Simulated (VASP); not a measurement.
# PtSe2 in VASP: single point with PBE

Aim: the single point of PtSe2 with PBE.

Everything below comes from runs of VASP 6.6.1. Logs are shortened: lines on timing, memory, paths and dates and some standing lists are left out, and cuts for length are marked.

## Step 1: The cell of the first run

The cell holds a sheet with vacuum, 3 atoms: a = 3.748 Å, b = 3.748 Å, c = 29.040 Å, α = 90.00°, β = 90.00°, γ = 120.00°.

## Step 2: Single point, PBE

File INCAR:

```
PREC     = Accurate       # precision mode
ENCUT    = 400            # plane-wave cutoff, eV
EDIFF    = 1E-6           # SCF threshold, eV
ISMEAR   = 0              # smearing method
SIGMA    = 0.03           # smearing width, eV
LREAL    = F              # projectors in reciprocal space
LASPH    = T              # aspherical terms in the spheres
NELM     = 120            # most SCF steps
ALGO     = Normal         # electronic algorithm
ISIF     = 2              # what is computed and relaxed
LWAVE    = F              # write WAVECAR
LCHARG   = F              # write CHGCAR
LDIPOL   = T            
IDIPOL   = 3            
DIPOL    = 0.5 0.5 0.286
GGA      = PE             # functional
NBANDS   = 18             # bands
GGA_COMPAT= F            
NELMDL   = -8
```

File KPOINTS:

```
regular mesh
0
Gamma
  12 12 1
```

File POSCAR:

```
PtSe2
1.0
    3.7483096481      0.0000000000      0.0000000000
   -1.8741548241      3.2461313765      0.0000000000
    0.0000000000      0.0000000000     29.0400000030
Se Pt
2 1
Direct
    0.3333333333      0.6666666667      0.2411218921
    0.6666666667      0.3333333333      0.3311921574
    0.0000000000      0.0000000000      0.2861570248
```

Potentials or basis: VASP PAW PBE potentials, release 64 (Se, Pt).

Command:

```
$ cat potpaw_PBE.64/Se/POTCAR potpaw_PBE.64/Pt/POTCAR > POTCAR
$ mpirun -np 1 vasp_std > vasp.out
```

OUTCAR:

```text
PREC = Accurate
   ENCUT = 400
   EDIFF = 1E-6
   ISMEAR = 0
   LREAL = F
   LASPH = T
   NELM = 120
   ISIF = 2
   GGA = PE
   NELMDL = -8

 ion  position               nearest neighbor table
   1  0.333  0.667  0.241-   3 2.53   3 2.53   3 2.53
   2  0.667  0.333  0.331-   3 2.53   3 2.53   3 2.53
   3  0.000  0.000  0.286-   2 2.53   2 2.53   2 2.53   1 2.53   1 2.53   1 2.53

  LATTYP: Found a hexagonal cell.
 ALAT       =     3.7483096481
 C/A-ratio  =     7.7474922643

  Lattice vectors:

 A1 = (   3.7483096481,   0.0000000000,   0.0000000000)
 A2 = (  -1.8741548241,   3.2461313765,   0.0000000000)
 A3 = (   0.0000000000,   0.0000000000,  29.0400000030)

Analysis of symmetry for initial positions (statically):
=====================================================================
 Subroutine PRICEL returns:
 Original cell was already a primitive cell.

 Routine SETGRP: Setting up the symmetry group for a
 hexagonal supercell.

 Subroutine GETGRP returns: Found 12 space group operations
 (whereof  6 operations were pure point group operations)
 out of a pool of 24 trial point group operations.

The static configuration has the point symmetry C_3v.
 The point group associated with its full space group is D_3d.

Analysis of symmetry for dynamics (positions and initial velocities):
=====================================================================
 Subroutine PRICEL returns:
 Original cell was already a primitive cell.

 Routine SETGRP: Setting up the symmetry group for a
 hexagonal supercell.

 Subroutine GETGRP returns: Found 12 space group operations
 (whereof  6 operations were pure point group operations)
 out of a pool of 24 trial point group operations.

The dynamic configuration has the point symmetry C_3v.
 The point group associated with its full space group is D_3d.

 Subroutine INISYM returns: Found 12 space group operations
 (whereof  6 operations are pure point group operations),
 and found     1 'primitive' translations

----------------------------------------------------------------------------------------

                                     Primitive cell

  volume of cell :     353.3444

  direct lattice vectors                    reciprocal lattice vectors
     3.748309648  0.000000000  0.000000000     0.266786924  0.154029502  0.000000000
    -1.874154824  3.246131377  0.000000000     0.000000000  0.308059004  0.000000000
     0.000000000  0.000000000 29.040000003     0.000000000  0.000000000  0.034435262

  length of vectors
     3.748309648  3.748309648 29.040000003     0.308059004  0.308059004  0.034435262

  position of ions in fractional coordinates (direct lattice)
     0.333333333  0.666666667  0.241121892
     0.666666667  0.333333333  0.331192157
     0.000000000  0.000000000  0.286157025

  ion indices of the primitive-cell ions
   primitive index   ion index
                 1           1
                 2           2
                 3           3

----------------------------------------------------------------------------------------

 KPOINTS: regular mesh

Automatic generation of k-mesh.
 Grid dimensions read from file:
 generate k-points for:   12   12    1

 Generating k-lattice:

  Cartesian coordinates                     Fractional coordinates (reciprocal lattice)
     0.022232244  0.012835792  0.000000000     0.083333333  0.000000000  0.000000000
     0.000000000  0.025671584  0.000000000     0.000000000  0.083333333  0.000000000
     0.000000000  0.000000000  0.034435262     0.000000000  0.000000000  1.000000000

  Length of vectors
     0.025671584  0.025671584  0.034435262

  Shift w.r.t. Gamma in fractional coordinates (k-lattice)
     0.000000000  0.000000000  0.000000000

 Subroutine IBZKPT returns following result:
 ===========================================

 Found     19 irreducible k-points:

 Following reciprocal coordinates:
            Coordinates               Weight
  0.000000  0.000000  0.000000      1.000000
  0.083333  0.000000  0.000000      6.000000
  0.166667  0.000000  0.000000      6.000000
  0.250000  0.000000  0.000000      6.000000
  0.333333  0.000000  0.000000      6.000000
  0.416667  0.000000  0.000000      6.000000
[... 11 lines left out ...]
  0.333333  0.250000  0.000000     12.000000
  0.333333  0.333333  0.000000      2.000000
   k-points           NKPTS =     19   k-points in BZ     NKDIM =     19   number of bands    NBANDS=     18
   number of dos      NEDOS =    301   number of ions     NIONS =      3
   total plane-waves  NPLWV = 110592
   dimension x,y,z NGX =    24 NGY =   24 NGZ =  192
   dimension x,y,z NGXF=    48 NGYF=   48 NGZF=  384
   ions per type =               2   1
   NGX,Y,Z   is equivalent  to a cutoff of  10.64, 10.64, 10.99 a.u.
   NGXF,Y,Z  is equivalent  to a cutoff of  21.29, 21.29, 21.98 a.u.
 SYSTEM =  unknown system
   PREC   = accura    normal or accurate (medium, high low for compatibility)
   ISTART =      0    job   : 0-new  1-cont  2-samecut
   ICHARG =      2    charge: 1-file 2-atom 10-const
   ISPIN  =      1    spin polarized calculation?
   LNONCOLLINEAR =      F non collinear calculations
   LSORBIT =      F    spin-orbit coupling
   LASPH  =      T    aspherical Exc in radial PAW
   ENCUT  =  400.0 eV  29.40 Ry    5.42 a.u.   6.11  6.11 47.36*2*pi/ulx,y,z
   NELM   =    120;   NELMIN=  2; NELMDL= -8     # of ELM steps
   EDIFF  = 0.1E-05   stopping-criterion for ELM
   LREAL  =      F    real-space projection
   EDIFFG = 0.1E-04   stopping-criterion for IOM
   NSW    =      0    number of steps for IOM
   IBRION =     -1    ionic relax: 0-MD 1-quasi-New 2-CG
   NFREE  =      0    steps in history (QN), initial steepest desc. (CG)
   ISIF   =      2    stress and relaxation
   ISYM   =      2    0-nonsym 1-usesym 2-fastsym
   POTIM  = 0.5000    time-step for ionic-motion
   TEBEG  =    0.0;   TEEND  =   0.0 temperature during run
   PSTRESS=    0.0 pullay stress
   NELECT =      22.0000    total number of electrons
   NUPDOWN=      -1.0000    fix difference up-down
   EMIN   =  10.00;   EMAX   =-10.00  energy-range for DOS
   EFERMI =   0.00;   METHOD = LEGACY
   ISMEAR =     0;   SIGMA  =   0.03  broadening in eV -4-tet -1-fermi 0-gaus
   EFERMI_NEDOS =   21; number of points for ismear=-14 and -15
   IALGO  =     38    algorithm
   IMIX   =      4    mixing-type and parameters
     AMIX     =   0.40;   BMIX     =  1.00
     AMIX_MAG =   1.60;   BMIX_MAG =  1.00
  volume/ion in A,a.u.               =     117.78       794.83
  Fermi-wavevector in a.u.,A,eV,Ry     =   0.648858  1.226164  5.728280  0.421017
  Thomas-Fermi vector in A             =   1.717626
   LORBIT       =      0    0 simple, 1 ext, 2 COOP (PROOUT), +10 PAW based schemes
   GGA     = PE    functional components
   LHFCALC =     F    Hartree Fock is set to
   AEXX    =    0.0000 exact exchange contribution
   IVDW    =     0    specifies the selected vdW correction
   LEPSILON=     F    determine dielectric tensor
   LRPA    =     F    only Hartree local field effects (RPA)
 non-spin polarized calculation
 Gauss-broadening in eV      SIGMA  =   0.03
  energy-cutoff  :      400.00
  volume of cell :      353.34
 maximum number of plane-waves:      6480
   NGX = 13   NGY = 13   NGZ = 95

 dipolmoment           0.000000      0.000000     -0.000000 electrons x Angstroem

 number of electron      21.9999996 magnetization

 dipolmoment           0.000000      0.000000      0.000005 electrons x Angstroem

 Free energy of the ion-electron system (eV)
  ---------------------------------------------------
  ext. energy  EPLUGINS =         0.00000000
  ---------------------------------------------------
  free energy    TOTEN  =       -14.29614649 eV

  energy without entropy =      -14.29614649  energy(sigma->0) =      -14.29614649

 E-fermi :  -3.6307     XC(G=0):  -2.3195

 val. band max:       -3.8200248566   @ k =   0.0833   0.0000   0.0000
 cond. band min:      -2.4256627506   @ k =   0.2500   0.0000   0.0000
 fundamental gap:      1.3943621060
 Fermi energy:        -3.6306953196

 k-point     1 :       0.0000    0.0000    0.0000
  band No.  band energies     occupation
      1     -17.7230      2.00000
      2     -15.9543      2.00000
      3      -8.8226      2.00000
      4      -8.8226      2.00000
      5      -8.7790      2.00000
      6      -6.5896      2.00000
[... 10 lines left out ...]
     17       1.8970      0.00000
     18       2.3281      0.00000

 k-point     2 :       0.0833    0.0000    0.0000
  band No.  band energies     occupation
      1     -17.6508      2.00000
      2     -15.9602      2.00000
      3      -8.8326      2.00000
      4      -8.7778      2.00000
      5      -8.7072      2.00000
      6      -6.6919      2.00000
[... 10 lines left out ...]
     17       2.1894      0.00000
     18       2.4569      0.00000

 k-point     3 :       0.1667    0.0000    0.0000
  band No.  band energies     occupation
      1     -17.4434      2.00000
      2     -15.9777      2.00000
      3      -8.8390      2.00000
      4      -8.6582      2.00000
      5      -8.5078      2.00000
      6      -7.0661      2.00000
[... 10 lines left out ...]
     17       2.4451      0.00000
     18       2.6791      0.00000

 k-point     4 :       0.2500    0.0000    0.0000
  band No.  band energies     occupation
      1     -17.1309      2.00000
      2     -16.0057      2.00000
      3      -8.8288      2.00000
      4      -8.5114      2.00000
      5      -8.2990      2.00000
      6      -7.6008      2.00000
[... 10 lines left out ...]
     17       2.8466      0.00000
     18       3.1594      0.00000

 k-point     5 :       0.3333    0.0000    0.0000
  band No.  band energies     occupation
      1     -16.7706      2.00000
      2     -16.0423      2.00000
      3      -9.0863      2.00000
      4      -8.4059      2.00000
      5      -8.2852      2.00000
      6      -7.5506      2.00000
[... 10 lines left out ...]
     17       3.3838      0.00000
     18       3.6007      0.00000

 k-point     6 :       0.4167    0.0000    0.0000
  band No.  band energies     occupation
      1     -16.4521      2.00000
      2     -16.0886      2.00000
      3      -9.5800      2.00000
      4      -8.3678      2.00000
      5      -7.9935      2.00000
      6      -7.3513      2.00000
[... 202 lines left out ...]
 k-point    16 :       0.4167    0.1667    0.0000
  band No.  band energies     occupation
      1     -16.2112      2.00000
      2     -16.1293      2.00000
      3      -9.5215      2.00000
      4      -8.5093      2.00000
      5      -7.7329      2.00000
      6      -7.2901      2.00000
[... 10 lines left out ...]
     17       4.5176      0.00000
     18       4.6615      0.00000

 k-point    17 :       0.2500    0.2500    0.0000
  band No.  band energies     occupation
      1     -16.3643      2.00000
      2     -16.0768      2.00000
      3      -9.0993      2.00000
      4      -8.5272      2.00000
      5      -8.1432      2.00000
      6      -7.4207      2.00000
[... 10 lines left out ...]
     17       4.6289      0.00000
     18       4.7007      0.00000

 k-point    18 :       0.3333    0.2500    0.0000
  band No.  band energies     occupation
      1     -16.1814      2.00000
      2     -16.1054      2.00000
      3      -9.2079      2.00000
      4      -8.5576      2.00000
      5      -8.2092      2.00000
      6      -7.2724      2.00000
[... 10 lines left out ...]
     17       4.8064      0.00000
     18       5.2240      0.00000

 k-point    19 :       0.3333    0.3333    0.0000
  band No.  band energies     occupation
      1     -16.1145      2.00000
      2     -16.1145      2.00000
      3      -8.9912      2.00000
      4      -8.5759      2.00000
      5      -8.5759      2.00000
      6      -7.1793      2.00000
[... 10 lines left out ...]
     17       4.9661      0.00000
     18       5.0879      0.00000

------------------------ aborting loop because EDIFF is reached ----------------------------------------

 vacuum level on the upper side and lower side of the slab       (xc-potential included)        -0.007        -0.007

  FORCE on cell =-STRESS in cart. coord.  units (eV):
  Direction    XX          YY          ZZ          XY          YZ          ZX
  --------------------------------------------------------------------------------------
  -------------------------------------------------------------------------------------
  Total       -0.0347237     -0.0347237     -0.0270954      0.0000000      0.0000000      0.0000000
  in kB       -0.1574484     -0.1574484     -0.1228592      0.0000000      0.0000000      0.0000000
  external PRESSURE =      -0.1459187 kB  Pullay stress =       0.0000000 kB

 VOLUME and BASIS-vectors are now :
 -----------------------------------------------------------------------------
  energy-cutoff  :      400.00
  volume of cell :      353.34
      direct lattice vectors                 reciprocal lattice vectors
     3.748309648  0.000000000  0.000000000     0.266786924  0.154029502  0.000000000
    -1.874154824  3.246131377  0.000000000     0.000000000  0.308059004  0.000000000
     0.000000000  0.000000000 29.040000003     0.000000000  0.000000000  0.034435262

 POSITION                                       TOTAL-FORCE (eV/Angst)
 -----------------------------------------------------------------------------------
     -0.00000      2.16409      7.00218        -0.000000      0.000000     -0.000677
      1.87415      1.08204      9.61782         0.000000     -0.000000      0.000677
      0.00000      0.00000      8.31000         0.000000      0.000000     -0.000000
 -----------------------------------------------------------------------------------
    total drift:                               -0.000000     -0.000000     -0.000011

  FREE ENERGIE OF THE ION-ELECTRON SYSTEM (eV)
  ---------------------------------------------------
  free  energy   TOTEN  =       -14.2961464879 eV

  energy  without entropy=      -14.2961464879  energy(sigma->0) =      -14.29614649

 vacuum level on the upper side and lower side of the slab         1.905         1.905
```

It took 3.6 min on 1 thread of Intel Xeon 8481C, shared host; peak memory 0.33 GiB.

What came out:

- Free energy: -14.2961 eV
- Band gap on the k mesh: 1.39 eV (least direct gap 1.58 eV)

Levels at points of the mesh, in eV from the valence-band top:
| k point | band 9 | band 10 | band 11 | band 12 | band 13 | band 14 |
| --- | --- | --- | --- | --- | --- | --- |
| (0.00, 0.00, 0.00) | -0.55 | 0.00 | 0.00 | 2.95 | 2.95 | 4.52 |
| (0.50, 0.00, 0.00) | -1.91 | -1.79 | -1.33 | 2.38 | 2.71 | 4.71 |

Caveat: spin-orbit coupling is left out, which moves the levels of the heavy elements.
